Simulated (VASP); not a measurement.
# Na3Y (Pm-3m) in VASP: further runs

Na3Y is run at these levels: LDA; tasks: relaxation of cell and atoms, single point.

Everything below comes from runs of VASP 6.6.1. Logs are shortened: lines on timing, memory, paths and dates and some standing lists are left out, and cuts for length are marked.

## (1) The cell of the first run

It takes space group Pm-3m (No. 221, cubic). Conventional cell: a = 4.999 Å, b = 4.999 Å, c = 4.999 Å, α = 90.00°, β = 90.00°, γ = 90.00°. Within 4.6 Å of Y (site symmetry m-3m) lie 12 Na at 3.53 Å. Within 4.6 Å of Na (site symmetry 4/mmm) lie 4 Y at 3.53 Å and 8 Na at 3.53 Å.

## (2) Relaxation of cell and atoms, LDA

INCAR

```
SYSTEM = Na3Y
ALGO     = Normal         ! electronic algorithm
EDIFF    = 1E-7           ! SCF threshold, eV
EDIFFG   = -0.03          ! ionic threshold
ENCUT    = 500            ! plane-wave cutoff, eV
GGA_COMPAT= .False.      
IBRION   = 2              ! ionic algorithm
ISIF     = 3              ! what is computed and relaxed
ISMEAR   = -1             ! smearing method
LASPH    = .True.         ! aspherical terms in the spheres
LCHARG   = .False.        ! write CHGCAR
LREAL    = .False.        ! projectors in reciprocal space
LWAVE    = .False.        ! write WAVECAR
NELM     = 120            ! most SCF steps
NELMIN   = 4            
NSW      = 80             ! ionic steps
PREC     = Accurate       ! precision mode
SIGMA    = 0.1            ! smearing width, eV
```

KPOINTS

```
k-points
0
Gamma
  5 5 5
  0 0 0
```

POSCAR

```
Na3Y
1.0
    4.9990343197      0.0000000000      0.0000000000
    0.0000000000      4.9990343197      0.0000000000
    0.0000000000      0.0000000000      4.9990343197
Y Na
1 3
Direct
    0.0000000000      0.0000000000      0.0000000000
    0.0000000000      0.5000000000      0.5000000000
    0.5000000000      0.0000000000      0.5000000000
    0.5000000000      0.5000000000      0.0000000000
```

Potentials or basis: VASP PAW LDA potentials, release 64 (Y_sv, Na_pv).

The run is started by

```sh
$ cat potpaw_LDA.64/Y_sv/POTCAR potpaw_LDA.64/Na_pv/POTCAR > POTCAR
$ mpirun -np 1 vasp_std > vasp.out
```

OUTCAR:

```text
SYSTEM = Na3Y
   EDIFF = 1E-7
   EDIFFG = -0.03
   ENCUT = 500
   IBRION = 2
   ISIF = 3
   ISMEAR = -1
   LASPH = .True.
   LREAL = .False.
   NELM = 120
   NELMIN = 4
   NSW = 80
   PREC = Accurate

 ion  position               nearest neighbor table
   1  0.000  0.000  0.000-   2 3.53   3 3.53   4 3.53   2 3.53   3 3.53   2 3.53   4 3.53   2 3.53
                             3 3.53   4 3.53   3 3.53   4 3.53
   2  0.000  0.500  0.500-   1 3.53   1 3.53   1 3.53   1 3.53
   3  0.500  0.000  0.500-   1 3.53   1 3.53   1 3.53   1 3.53
   4  0.500  0.500  0.000-   1 3.53   1 3.53   1 3.53   1 3.53

  LATTYP: Found a simple cubic cell.
 ALAT       =     4.9990343197

  Lattice vectors:

 A1 = (   4.9990343197,   0.0000000000,   0.0000000000)
 A2 = (   0.0000000000,   4.9990343197,   0.0000000000)
 A3 = (   0.0000000000,   0.0000000000,   4.9990343197)

Analysis of symmetry for initial positions (statically):
=====================================================================
 Subroutine PRICEL returns:
 Original cell was already a primitive cell.

 Routine SETGRP: Setting up the symmetry group for a
 simple cubic supercell.

 Subroutine GETGRP returns: Found 48 space group operations
 (whereof 48 operations were pure point group operations)
 out of a pool of 48 trial point group operations.

The static configuration has the point symmetry O_h .

Analysis of symmetry for dynamics (positions and initial velocities):
=====================================================================
 Subroutine PRICEL returns:
 Original cell was already a primitive cell.

 Routine SETGRP: Setting up the symmetry group for a
 simple cubic supercell.

 Subroutine GETGRP returns: Found 48 space group operations
 (whereof 48 operations were pure point group operations)
 out of a pool of 48 trial point group operations.

The dynamic configuration has the point symmetry O_h .

 Subroutine INISYM returns: Found 48 space group operations
 (whereof 48 operations are pure point group operations),
 and found     1 'primitive' translations

----------------------------------------------------------------------------------------

                                     Primitive cell

  volume of cell :     124.9276

  direct lattice vectors                    reciprocal lattice vectors
     4.999034320  0.000000000  0.000000000     0.200038635  0.000000000  0.000000000
     0.000000000  4.999034320  0.000000000     0.000000000  0.200038635  0.000000000
     0.000000000  0.000000000  4.999034320     0.000000000  0.000000000  0.200038635

  length of vectors
     4.999034320  4.999034320  4.999034320     0.200038635  0.200038635  0.200038635

  position of ions in fractional coordinates (direct lattice)
     0.000000000  0.000000000  0.000000000
     0.000000000  0.500000000  0.500000000
     0.500000000  0.000000000  0.500000000
     0.500000000  0.500000000  0.000000000

  ion indices of the primitive-cell ions
   primitive index   ion index
                 1           1
                 2           2
                 3           3
                 4           4

----------------------------------------------------------------------------------------

 KPOINTS: k-points

Automatic generation of k-mesh.
 Grid dimensions read from file:
 generate k-points for:    5    5    5

 Generating k-lattice:

  Cartesian coordinates                     Fractional coordinates (reciprocal lattice)
     0.040007727  0.000000000  0.000000000     0.200000000  0.000000000  0.000000000
     0.000000000  0.040007727  0.000000000     0.000000000  0.200000000  0.000000000
     0.000000000  0.000000000  0.040007727     0.000000000  0.000000000  0.200000000

  Length of vectors
     0.040007727  0.040007727  0.040007727

  Shift w.r.t. Gamma in fractional coordinates (k-lattice)
     0.000000000  0.000000000  0.000000000

 Subroutine IBZKPT returns following result:
 ===========================================

 Found     10 irreducible k-points:

 Following reciprocal coordinates:
            Coordinates               Weight
  0.000000  0.000000  0.000000      1.000000
  0.200000  0.000000  0.000000      6.000000
  0.400000  0.000000  0.000000      6.000000
  0.200000  0.200000  0.000000     12.000000
  0.400000  0.200000  0.000000     24.000000
  0.400000  0.400000  0.000000     12.000000
  0.200000  0.200000  0.200000      8.000000
  0.400000  0.200000  0.200000     24.000000
  0.400000  0.400000  0.200000     24.000000
  0.400000  0.400000  0.400000      8.000000
   k-points           NKPTS =     10   k-points in BZ     NKDIM =     10   number of bands    NBANDS=     20
   number of dos      NEDOS =    301   number of ions     NIONS =      4
   total plane-waves  NPLWV =  46656
   dimension x,y,z NGX =    36 NGY =   36 NGZ =   36
   dimension x,y,z NGXF=    72 NGYF=   72 NGZF=   72
   ions per type =               1   3
   NGX,Y,Z   is equivalent  to a cutoff of  11.97, 11.97, 11.97 a.u.
   NGXF,Y,Z  is equivalent  to a cutoff of  23.94, 23.94, 23.94 a.u.
 SYSTEM =  Na3Y
   PREC   = accura    normal or accurate (medium, high low for compatibility)
   ISTART =      0    job   : 0-new  1-cont  2-samecut
   ICHARG =      2    charge: 1-file 2-atom 10-const
   ISPIN  =      1    spin polarized calculation?
   LNONCOLLINEAR =      F non collinear calculations
   LSORBIT =      F    spin-orbit coupling
   LASPH  =      T    aspherical Exc in radial PAW
   ENCUT  =  500.0 eV  36.75 Ry    6.06 a.u.   9.11  9.11  9.11*2*pi/ulx,y,z
   NELM   =    120;   NELMIN=  4; NELMDL= -5     # of ELM steps
   EDIFF  = 0.1E-06   stopping-criterion for ELM
   LREAL  =      F    real-space projection
   EDIFFG = -.3E-01   stopping-criterion for IOM
   NSW    =     80    number of steps for IOM
   IBRION =      2    ionic relax: 0-MD 1-quasi-New 2-CG
   NFREE  =      1    steps in history (QN), initial steepest desc. (CG)
   ISIF   =      3    stress and relaxation
   ISYM   =      2    0-nonsym 1-usesym 2-fastsym
   POTIM  = 0.5000    time-step for ionic-motion
   TEBEG  =    0.0;   TEEND  =   0.0 temperature during run
   PSTRESS=    0.0 pullay stress
   NELECT =      32.0000    total number of electrons
   NUPDOWN=      -1.0000    fix difference up-down
   EMIN   =  10.00;   EMAX   =-10.00  energy-range for DOS
   EFERMI =   0.00;   METHOD = LEGACY
   ISMEAR =    -1;   SIGMA  =   0.10  broadening in eV -4-tet -1-fermi 0-gaus
   EFERMI_NEDOS =   21; number of points for ismear=-14 and -15
   IALGO  =     38    algorithm
   IMIX   =      4    mixing-type and parameters
     AMIX     =   0.40;   BMIX     =  1.00
     AMIX_MAG =   1.60;   BMIX_MAG =  1.00
  volume/ion in A,a.u.               =      31.23       210.76
  Fermi-wavevector in a.u.,A,eV,Ry     =   1.039694  1.964736 14.707392  1.080963
  Thomas-Fermi vector in A             =   2.174235
   LORBIT       =      0    0 simple, 1 ext, 2 COOP (PROOUT), +10 PAW based schemes
   GGA     = CA    functional components
   LHFCALC =     F    Hartree Fock is set to
   AEXX    =    0.0000 exact exchange contribution
   IVDW    =     0    specifies the selected vdW correction
   LEPSILON=     F    determine dielectric tensor
   LRPA    =     F    only Hartree local field effects (RPA)
 conjugate gradient relaxation of ions
 non-spin polarized calculation
  energy-cutoff  :      500.00
  volume of cell :      124.93
 maximum number of plane-waves:      3191
   NGX = 19   NGY = 19   NGZ = 19

 number of electron      32.0000059 magnetization

 Free energy of the ion-electron system (eV)
  ---------------------------------------------------
  ext. energy  EPLUGINS =         0.00000000
  ---------------------------------------------------
  free energy    TOTEN  =        -9.89337258 eV

  energy without entropy =       -9.74413272  energy(sigma->0) =       -9.81875265

 E-fermi :   1.1797     XC(G=0):  -7.9812

 val. band max:        1.1453558372   @ k =   0.4000   0.2000   0.0000
 cond. band min:       1.1834052865   @ k =   0.4000   0.2000   0.2000
 fundamental gap:      0.0380494493
 Fermi energy:         1.1796687700

 k-point     1 :       0.0000    0.0000    0.0000
  band No.  band energies     occupation
      1     -42.4736      2.00000
      2     -23.0676      2.00000
      3     -23.0676      2.00000
      4     -23.0676      2.00000
      5     -23.0274      2.00000
      6     -23.0274      2.00000
[... 12 lines left out ...]
     19       2.4974      0.00000
     20       3.2410      0.00000

 k-point     2 :       0.2000    0.0000    0.0000
  band No.  band energies     occupation
      1     -42.4736      2.00000
      2     -23.0639      2.00000
      3     -23.0639      2.00000
      4     -23.0619      2.00000
      5     -23.0287      2.00000
      6     -23.0287      2.00000
[... 12 lines left out ...]
     19       2.5136      0.00000
     20       2.5307      0.00000

 k-point     3 :       0.4000    0.0000    0.0000
  band No.  band energies     occupation
      1     -42.4735      2.00000
      2     -23.0562      2.00000
      3     -23.0562      2.00000
      4     -23.0489      2.00000
      5     -23.0341      2.00000
      6     -23.0341      2.00000
[... 12 lines left out ...]
     19       2.5865      0.00000
     20       2.7789      0.00000

 k-point     4 :       0.2000    0.2000    0.0000
  band No.  band energies     occupation
      1     -42.4735      2.00000
      2     -23.0634      2.00000
      3     -23.0605      2.00000
      4     -23.0563      2.00000
      5     -23.0354      2.00000
      6     -23.0287      2.00000
[... 107 lines left out ...]
 k-point     9 :       0.4000    0.4000    0.2000
  band No.  band energies     occupation
      1     -42.4733      2.00000
      2     -23.0712      2.00000
      3     -23.0553      2.00000
      4     -23.0516      2.00000
      5     -23.0488      2.00000
      6     -23.0358      2.00000
[... 12 lines left out ...]
     19       1.9092      0.00136
     20       2.9068      0.00000

 k-point    10 :       0.4000    0.4000    0.4000
  band No.  band energies     occupation
      1     -42.4732      2.00000
      2     -23.0792      2.00000
      3     -23.0617      2.00000
      4     -23.0617      2.00000
      5     -23.0594      2.00000
      6     -23.0263      2.00000
[... 12 lines left out ...]
     19       1.6976      0.01120
     20       2.6076      0.00000

------------------------ aborting loop because EDIFF is reached ----------------------------------------

  FORCE on cell =-STRESS in cart. coord.  units (eV):
  Direction    XX          YY          ZZ          XY          YZ          ZX
  --------------------------------------------------------------------------------------
  -------------------------------------------------------------------------------------
  Total       -0.0312526     -0.0312526     -0.0312526     -0.0000000      0.0000000     -0.0000000
  in kB       -0.4008092     -0.4008092     -0.4008092     -0.0000000      0.0000000     -0.0000000
  external PRESSURE =      -0.4008092 kB  Pullay stress =       0.0000000 kB

 VOLUME and BASIS-vectors are now :
 -----------------------------------------------------------------------------
  energy-cutoff  :      500.00
  volume of cell :      124.93
      direct lattice vectors                 reciprocal lattice vectors
     4.999034320  0.000000000  0.000000000     0.200038635  0.000000000  0.000000000
     0.000000000  4.999034320  0.000000000     0.000000000  0.200038635  0.000000000
     0.000000000  0.000000000  4.999034320     0.000000000  0.000000000  0.200038635

 POSITION                                       TOTAL-FORCE (eV/Angst)
 -----------------------------------------------------------------------------------
      0.00000      0.00000      0.00000         0.000000      0.000000      0.000000
      0.00000      2.49952      2.49952         0.000000      0.000000      0.000000
      2.49952      0.00000      2.49952         0.000000      0.000000      0.000000
      2.49952      2.49952      0.00000         0.000000      0.000000      0.000000
 -----------------------------------------------------------------------------------
    total drift:                                0.000000      0.000000      0.000000

  FREE ENERGIE OF THE ION-ELECTRON SYSTEM (eV)
  ---------------------------------------------------
  free  energy   TOTEN  =        -9.8933725804 eV

  energy  without entropy=       -9.7441327196  energy(sigma->0) =       -9.81875265

 reached required accuracy - stopping structural energy minimisation
```

It took 21 s on 1 thread of Intel Xeon 8481C, shared host; peak memory 0.18 GiB.

What came out:

- Free energy: -9.8934 eV
- Pressure after relaxing: 0.0 GPa
- Band gap on the k mesh: zero (bands 16 and 17 overlap by 0.21 eV)

Final structure:
```
Y Na
1.0
     4.99903    0.00000    0.00000
     0.00000    4.99903    0.00000
     0.00000    0.00000    4.99903
Y Na
1 3
Direct
  0.00000 0.00000 0.00000
  0.00000 0.50000 0.50000
  0.50000 0.00000 0.50000
  0.50000 0.50000 0.00000
```

Caveat: the relaxation stopped at its first step, so nothing moved.

## (3) Single point, LDA

INCAR

```
SYSTEM = Na3Y
PREC = Accurate
ENCUT = 500
EDIFF = 1E-6
ISMEAR = -1
SIGMA = 0.1
LREAL = .FALSE.
LASPH = .TRUE.
NELM = 120
ALGO = Normal
ISIF = 2
LWAVE = .FALSE.
LCHARG = .FALSE.
NBANDS = 24
GGA_COMPAT = .FALSE.
```

KPOINTS

```
regular mesh
0
G
  5 5 5
  0 0 0
```

POSCAR is that of step 2.

Potentials or basis: VASP PAW LDA potentials, release 64 (Y_sv, Na_pv).

The run is started by

```sh
$ cat potpaw_LDA.64/Y_sv/POTCAR potpaw_LDA.64/Na_pv/POTCAR > POTCAR
$ mpirun -np 1 vasp_std > vasp.out
```

Wall time 35 s (1 thread of Intel Xeon (Emerald Rapids), shared host); peak memory 0.19 GiB.

Results (log left out):

```yaml
Free_energy: -9.8934 eV
Pressure: 0.0 GPa
Band_gap_on_the_k_mesh: zero (bands 16 and 17 overlap by 0.21 eV)
```

Levels at points of the mesh, in eV from the Fermi level:
```csv
k point,band 13,band 14,band 15,band 16,band 17,band 18,band 19,band 20
"(0.00, 0.00, 0.00)",-23.70,-3.94,-0.19,-0.19,1.32,1.32,1.32,2.06
```

The gap in the log of VASP goes by the Fermi energy; the results here count the filled bands.